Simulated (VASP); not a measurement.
# Co (P6_3/mmc) in VASP: further runs

The runs below take Co through electric field gradients, with PBEsol.

All numbers are computed with VASP 6.6.1; they aren't measurements. Logs are shortened: lines on timing, memory, paths and dates and some standing lists are left out, and cuts for length are marked.

## Step 1: The cell of the first run

Symmetry: P6_3/mmc, No. 194, hexagonal system. The conventional cell has a = 2.511 Å, b = 2.511 Å, c = 4.077 Å, α = 90.00°, β = 90.00°, γ = 120.00°. Within 3.3 Å of Co (site symmetry -6m2) lie 12 Co at 2.50 to 2.51 Å.

## Step 2: Electric field gradients, PBEsol, collinear spin, ferromagnetic start (11.13 Å³/atom)

INCAR reads:

```
PREC = Accurate ; ENCUT = 520
EDIFF = 1E-8 ; ISMEAR = -1
SIGMA = 0.05 ; LREAL = False
LASPH = True ; NELM = 150
ALGO = Normal ; ISIF = 2
LWAVE = False ; LCHARG = False
ISPIN = 2 ; MAGMOM = 2 2
LORBIT = 11 ; LMAXMIX = 4
GGA = PS ; LEFG = True
NBANDS = 20
```

KPOINTS reads:

```
Automatic mesh
0
Gamma
  19 19 10
```

POSCAR reads:

```
Co
1.0
    2.5105760544      0.0000000000      0.0000000000
   -1.2552880272      2.1742226413      0.0000000000
    0.0000000000      0.0000000000      4.0773176236
Co
2
Direct
    0.3333333333      0.6666666667      0.2500000000
    0.6666666667      0.3333333333      0.7500000000
```

Potentials or basis: VASP PAW PBE potentials, release 64 (Co).

Started as:

```
cat potpaw_PBE.64/Co/POTCAR > POTCAR
mpirun -np 1 vasp_std > vasp.out
```

OUTCAR:

```text
PREC = Accurate
   ENCUT = 520
   EDIFF = 1E-8
   ISMEAR = -1
   LREAL = False
   LASPH = True
   NELM = 150
   ISIF = 2
   ISPIN = 2
   LORBIT = 11
   GGA = PS

 ion  position               nearest neighbor table
   1  0.333  0.667  0.250-   2 2.50   2 2.50   2 2.50   2 2.50   2 2.50   2 2.50
   2  0.667  0.333  0.750-   1 2.50   1 2.50   1 2.50   1 2.50   1 2.50   1 2.50

  LATTYP: Found a hexagonal cell.
 ALAT       =     2.5105760544
 C/A-ratio  =     1.6240566050

  Lattice vectors:

 A1 = (   2.5105760544,   0.0000000000,   0.0000000000)
 A2 = (  -1.2552880272,   2.1742226413,   0.0000000000)
 A3 = (   0.0000000000,   0.0000000000,   4.0773176236)

Analysis of symmetry for initial positions (statically):
=====================================================================
 Subroutine PRICEL returns:
 Original cell was already a primitive cell.

 Routine SETGRP: Setting up the symmetry group for a
 hexagonal supercell.

 Subroutine GETGRP returns: Found 24 space group operations
 (whereof 12 operations were pure point group operations)
 out of a pool of 24 trial point group operations.

The static configuration has the point symmetry D_3d.
 The point group associated with its full space group is D_6h.

Analysis of symmetry for dynamics (positions and initial velocities):
=====================================================================
 Subroutine PRICEL returns:
 Original cell was already a primitive cell.

 Routine SETGRP: Setting up the symmetry group for a
 hexagonal supercell.

 Subroutine GETGRP returns: Found 24 space group operations
 (whereof 12 operations were pure point group operations)
 out of a pool of 24 trial point group operations.

The dynamic configuration has the point symmetry D_3d.
 The point group associated with its full space group is D_6h.

Analysis of structural, dynamic, and magnetic symmetry:
=====================================================================
 Subroutine PRICEL returns:
 Original cell was already a primitive cell.

 Routine SETGRP: Setting up the symmetry group for a
 hexagonal supercell.

 Subroutine GETGRP returns: Found 24 space group operations
 (whereof 12 operations were pure point group operations)
 out of a pool of 24 trial point group operations.

The overall configuration has the point symmetry D_3d.
 The point group associated with its full space group is D_6h.

 Subroutine INISYM returns: Found 24 space group operations
 (whereof 12 operations are pure point group operations),
 and found     1 'primitive' translations

----------------------------------------------------------------------------------------

                                     Primitive cell

  volume of cell :      22.2562

  direct lattice vectors                    reciprocal lattice vectors
     2.510576054  0.000000000  0.000000000     0.398314960  0.229967249  0.000000000
    -1.255288027  2.174222641  0.000000000     0.000000000  0.459934498  0.000000000
     0.000000000  0.000000000  4.077317624     0.000000000  0.000000000  0.245259284

  length of vectors
     2.510576054  2.510576054  4.077317624     0.459934498  0.459934498  0.245259284

  position of ions in fractional coordinates (direct lattice)
     0.333333333  0.666666667  0.250000000
     0.666666667  0.333333333  0.750000000

  ion indices of the primitive-cell ions
   primitive index   ion index
                 1           1
                 2           2

----------------------------------------------------------------------------------------

 KPOINTS: Automatic mesh

Automatic generation of k-mesh.
 Grid dimensions read from file:
 generate k-points for:   19   19   10

 Generating k-lattice:

  Cartesian coordinates                     Fractional coordinates (reciprocal lattice)
     0.020963945  0.012103539  0.000000000     0.052631579  0.000000000  0.000000000
     0.000000000  0.024207079  0.000000000     0.000000000  0.052631579  0.000000000
     0.000000000  0.000000000  0.024525928     0.000000000  0.000000000  0.100000000

  Length of vectors
     0.024207079  0.024207079  0.024525928

  Shift w.r.t. Gamma in fractional coordinates (k-lattice)
     0.000000000  0.000000000  0.000000000

 Subroutine IBZKPT returns following result:
 ===========================================

 Found    240 irreducible k-points:

 Following reciprocal coordinates:
            Coordinates               Weight
  0.000000  0.000000  0.000000      1.000000
  0.052632  0.000000  0.000000      6.000000
  0.105263  0.000000  0.000000      6.000000
  0.157895  0.000000  0.000000      6.000000
  0.210526  0.000000  0.000000      6.000000
  0.263158  0.000000  0.000000      6.000000
[... 16 lines left out ...]
  0.263158  0.105263  0.000000     12.000000
  0.315789  0.105263  0.000000     12.000000
 [... further k-points ...]
   k-points           NKPTS =    240   k-points in BZ     NKDIM =    240   number of bands    NBANDS=     20
   number of dos      NEDOS =    301   number of ions     NIONS =      2
   total plane-waves  NPLWV =  12000
   dimension x,y,z NGX =    20 NGY =   20 NGZ =   30
   dimension x,y,z NGXF=    40 NGYF=   40 NGZF=   60
   ions per type =               2
   NGX,Y,Z   is equivalent  to a cutoff of  13.24, 13.24, 12.23 a.u.
   NGXF,Y,Z  is equivalent  to a cutoff of  26.49, 26.49, 24.46 a.u.
 SYSTEM =  unknown system
   PREC   = accura    normal or accurate (medium, high low for compatibility)
   ISTART =      0    job   : 0-new  1-cont  2-samecut
   ICHARG =      2    charge: 1-file 2-atom 10-const
   ISPIN  =      2    spin polarized calculation?
   LNONCOLLINEAR =      F non collinear calculations
   LSORBIT =      F    spin-orbit coupling
   LASPH  =      T    aspherical Exc in radial PAW
   ENCUT  =  520.0 eV  38.22 Ry    6.18 a.u.   4.67  4.67  7.58*2*pi/ulx,y,z
   NELM   =    150;   NELMIN=  2; NELMDL= -5     # of ELM steps
   EDIFF  = 0.1E-07   stopping-criterion for ELM
   LREAL  =      F    real-space projection
   EDIFFG = 0.1E-06   stopping-criterion for IOM
   NSW    =      0    number of steps for IOM
   IBRION =     -1    ionic relax: 0-MD 1-quasi-New 2-CG
   NFREE  =      0    steps in history (QN), initial steepest desc. (CG)
   ISIF   =      2    stress and relaxation
   ISYM   =      2    0-nonsym 1-usesym 2-fastsym
   POTIM  = 0.5000    time-step for ionic-motion
   TEBEG  =    0.0;   TEEND  =   0.0 temperature during run
   PSTRESS=    0.0 pullay stress
   NELECT =      18.0000    total number of electrons
   NUPDOWN=      -1.0000    fix difference up-down
   EMIN   =  10.00;   EMAX   =-10.00  energy-range for DOS
   EFERMI =   0.00;   METHOD = LEGACY
   ISMEAR =    -1;   SIGMA  =   0.05  broadening in eV -4-tet -1-fermi 0-gaus
   EFERMI_NEDOS =   21; number of points for ismear=-14 and -15
   IALGO  =     38    algorithm
   IMIX   =      4    mixing-type and parameters
     AMIX     =   0.40;   BMIX     =  1.00
     AMIX_MAG =   1.60;   BMIX_MAG =  1.00
  volume/ion in A,a.u.               =      11.13        75.10
  Fermi-wavevector in a.u.,A,eV,Ry     =   1.525276  2.882353 31.653491  2.326466
  Thomas-Fermi vector in A             =   2.633468
   LORBIT       =     11    0 simple, 1 ext, 2 COOP (PROOUT), +10 PAW based schemes
   GGA     = PS    functional components
   LHFCALC =     F    Hartree Fock is set to
   AEXX    =    0.0000 exact exchange contribution
   IVDW    =     0    specifies the selected vdW correction
   LEPSILON=     F    determine dielectric tensor
   LRPA    =     F    only Hartree local field effects (RPA)
 spin polarized calculation
  energy-cutoff  :      520.00
  volume of cell :       22.26
 maximum number of plane-waves:       616
 NGX is ok and might be reduce to    20
   NGX =  9   NGY =  9   NGZ = 15

 number of electron      18.0000003 magnetization       3.2516489

 Free energy of the ion-electron system (eV)
  ---------------------------------------------------
  ext. energy  EPLUGINS =         0.00000000
  ---------------------------------------------------
  free energy    TOTEN  =       -15.39889654 eV

  energy without entropy =      -15.38351840  energy(sigma->0) =      -15.39120747

 E-fermi :   9.7186     XC(G=0): -13.4292

 val. band max:        9.7174348566   @ k =   0.1579   0.0526   0.1000
 cond. band min:       9.7207193675   @ k =   0.0526   0.0526   0.2000
 fundamental gap:      0.0032845109
 Fermi energy:         9.7185584453

 spin component 1

 k-point     1 :       0.0000    0.0000    0.0000
  band No.  band energies     occupation
      1       0.8951      1.00000
      2       4.6822      1.00000
      3       7.1325      1.00000
      4       7.1781      1.00000
      5       7.1781      1.00000
      6       7.4738      1.00000
[... 12 lines left out ...]
     19      35.1942      0.00000
     20      35.1943      0.00000
[... 507 lines left out ...]
 k-point    24 :       0.3158    0.1053    0.0000
  band No.  band energies     occupation
      1       4.6511      1.00000
      2       5.4641      1.00000
      3       5.6270      1.00000
      4       6.5406      1.00000
      5       7.0112      1.00000
      6       7.3786      1.00000
[... 12 lines left out ...]
     19      32.5211      0.00000
     20      34.1787      0.00000

 [... further k-points ...]

 spin component 2

 k-point     1 :       0.0000    0.0000    0.0000
  band No.  band energies     occupation
      1       0.9475      1.00000
      2       5.6428      1.00000
      3       8.7592      1.00000
      4       8.8135      1.00000
      5       8.8135      1.00000
      6       9.1605      0.99999
[... 12 lines left out ...]
     19      35.5288      0.00000
     20      35.5288      0.00000
[... 507 lines left out ...]
 k-point    24 :       0.3158    0.1053    0.0000
  band No.  band energies     occupation
      1       5.0340      1.00000
      2       6.7406      1.00000
      3       6.8490      1.00000
      4       7.6423      1.00000
      5       8.6042      1.00000
      6       8.9393      1.00000
[... 12 lines left out ...]
     19      32.8768      0.00000
     20      34.5621      0.00000

 [... further k-points ...]

------------------------ aborting loop because EDIFF is reached ----------------------------------------

  FORCE on cell =-STRESS in cart. coord.  units (eV):
  Direction    XX          YY          ZZ          XY          YZ          ZX
  --------------------------------------------------------------------------------------
  -------------------------------------------------------------------------------------
  Total       -2.0100711     -2.0100711     -2.2270859      0.0000000     -0.0000000      0.0000000
  in kB     -144.7005065   -144.7005065   -160.3229198      0.0000000     -0.0000000      0.0000000
  external PRESSURE =    -149.9079776 kB  Pullay stress =       0.0000000 kB

 VOLUME and BASIS-vectors are now :
 -----------------------------------------------------------------------------
  energy-cutoff  :      520.00
  volume of cell :       22.26
      direct lattice vectors                 reciprocal lattice vectors
     2.510576054  0.000000000  0.000000000     0.398314960  0.229967249  0.000000000
    -1.255288027  2.174222641  0.000000000     0.000000000  0.459934498  0.000000000
     0.000000000  0.000000000  4.077317624     0.000000000  0.000000000  0.245259284

 POSITION                                       TOTAL-FORCE (eV/Angst)
 -----------------------------------------------------------------------------------
     -0.00000      1.44948      1.01933        -0.000000     -0.000000      0.000000
      1.25529      0.72474      3.05799         0.000000      0.000000      0.000000
 -----------------------------------------------------------------------------------
    total drift:                               -0.000000      0.000000     -0.000000

  FREE ENERGIE OF THE ION-ELECTRON SYSTEM (eV)
  ---------------------------------------------------
  free  energy   TOTEN  =       -15.3988965375 eV

  energy  without entropy=      -15.3835184016  energy(sigma->0) =      -15.39120747

 Electric field gradients (V/A^2)
---------------------------------------------------------------------
 ion       V_xx      V_yy      V_zz      V_xy      V_xz      V_yz
---------------------------------------------------------------------
   1       0.998     0.997    -1.996    -0.001     0.000    -0.000
   2       0.998     0.997    -1.996    -0.001    -0.000     0.000
---------------------------------------------------------------------

 Electric field gradients after diagonalization (V/A^2)
 (convention: |V_zz| > |V_xx| > |V_yy|)
----------------------------------------------------------------------
 ion       V_xx      V_yy      V_zz     asymmetry (V_yy - V_xx)/ V_zz
----------------------------------------------------------------------
   1       0.999     0.997    -1.996       0.001
   2       0.999     0.997    -1.996       0.001
----------------------------------------------------------------------

           NMR quadrupolar parameters

 Cq : quadrupolar parameter    Cq=e*Q*V_zz/h
 eta: asymmetry parameters     (V_yy - V_xx)/ V_zz
 Q  : nuclear electric quadrupole moment in mb (millibarn)
----------------------------------------------------------------------
 ion       Cq(MHz)       eta       Q (mb)
----------------------------------------------------------------------
   1      -0.005       0.001       1.000
   2      -0.005       0.001       1.000
----------------------------------------------------------------------

 total charge

# of ion       s       p       d       tot
------------------------------------------
    1        0.479   0.503   7.241   8.222
    2        0.479   0.503   7.241   8.222
--------------------------------------------------
tot          0.957   1.006  14.481  16.445

 magnetization (x)

# of ion       s       p       d       tot
------------------------------------------
    1       -0.014  -0.051   1.711   1.646
    2       -0.014  -0.051   1.711   1.646
--------------------------------------------------
tot         -0.029  -0.101   3.422   3.292
```

Run time: 3.3 min. Hardware: 1 thread of Intel Xeon Platinum 8259CL at 2.50GHz (Skylake/Cascade Lake), shared host; peak memory 0.26 GiB.

What came out:

| Item | Value |
| --- | --- |
| Free energy | -15.3989 eV |
| Pressure | -15.0 GPa |
| Net moment | 3.25 μB per cell |
| Site moments | Co +1.65 μB |
| Largest electric field gradient by atom | Co -2.0 V/Å² |
| Valence electrons inside the program's atomic spheres | Co 8.22 |

Stress tensor (GPa, compression positive):
```
-14.47   0.00   0.00
  0.00 -14.47   0.00
  0.00   0.00 -16.03
```

Electric field gradients, principal values (V/Å²):
```csv
atom,least,middle,greatest (by size)
1 Co,0.997,0.999,-1.996
2 Co,0.997,0.999,-1.996
```

Caveat: the cell stands under tension; without QUAD_EFG the Cq values of the log hold for a quadrupole moment of 1 mb, not for the nuclei; the PAW data sets were made with another functional, which shifts forces and pressure a little.

(Continued in part 2 of 2.)
